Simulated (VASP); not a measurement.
A run of VASP 6.6.1 is set up as follows.

File INCAR:

```
SYSTEM = NaCmTe2
ALGO = Normal ; EDIFF = 1E-6
ENCUT = 520 ; GGA = PE
ISIF = 2 ; ISMEAR = 0
ISPIN = 2 ; LASPH = .TRUE.
LCHARG = .TRUE. ; LDAU = .TRUE.
LDAUJ = 0 0 0 ; LDAUL = -1 3 -1
LDAUPRINT = 1 ; LDAUTYPE = 2
LDAUU = 0 4 0 ; LELF = .TRUE.
LMAXMIX = 6 ; LORBIT = 11
LREAL = .FALSE. ; LVHAR = .TRUE.
LWAVE = .FALSE. ; MAGMOM = 0 7.6 0 0
NBANDS = 30 ; NELM = 150
PREC = Accurate ; SIGMA = 0.05
```

File KPOINTS:

```
k-points
0
G
  6 6 6
  0 0 0
```

POSCAR

```
NaCmTe2
1.0
    2.2578783327      1.3035866632      7.5765226246
   -2.2578783327      1.3035866632      7.5765226246
    0.0000000000     -2.6071733264      7.5765226246
Na Cm Te
1 1 2
Direct
    0.5000000000      0.5000000000      0.5000000000
    0.0000000000      0.0000000000      0.0000000000
    0.2543893216      0.2543893216      0.2543893216
    0.7456106784      0.7456106784      0.7456106784
```

Potentials or basis: VASP PAW PBE potentials, release 64 (Na_pv, Cm, Te).

Run with:

```bash
$ cat potpaw_PBE.64/Na_pv/POTCAR potpaw_PBE.64/Cm/POTCAR potpaw_PBE.64/Te/POTCAR > POTCAR
$ mpirun -np 1 vasp_std > vasp.out
```

(1) Estimate the net moment.

(2) Predict the pressure.

(3) Estimate the band gap on the k mesh.

(4) Predict the largest force.

Results:

(1) 7.00 μB per cell.

(2) 0.0 GPa.

(3) 0.86 eV (least direct gap 1.84 eV).

(4) 0.009 eV/Å.

Caveat: the magnetic or orbital state may not be the lowest; spin-orbit coupling is left out, which moves the levels of the heavy elements; the U is typed as a test and isn't derived for this compound.

The PBE+U single point behind this (4 atoms in its input) took 21 min (wall time) on one MPI rank of AMD EPYC 9R45 (Zen 5). The host was shared, so the time is rough.
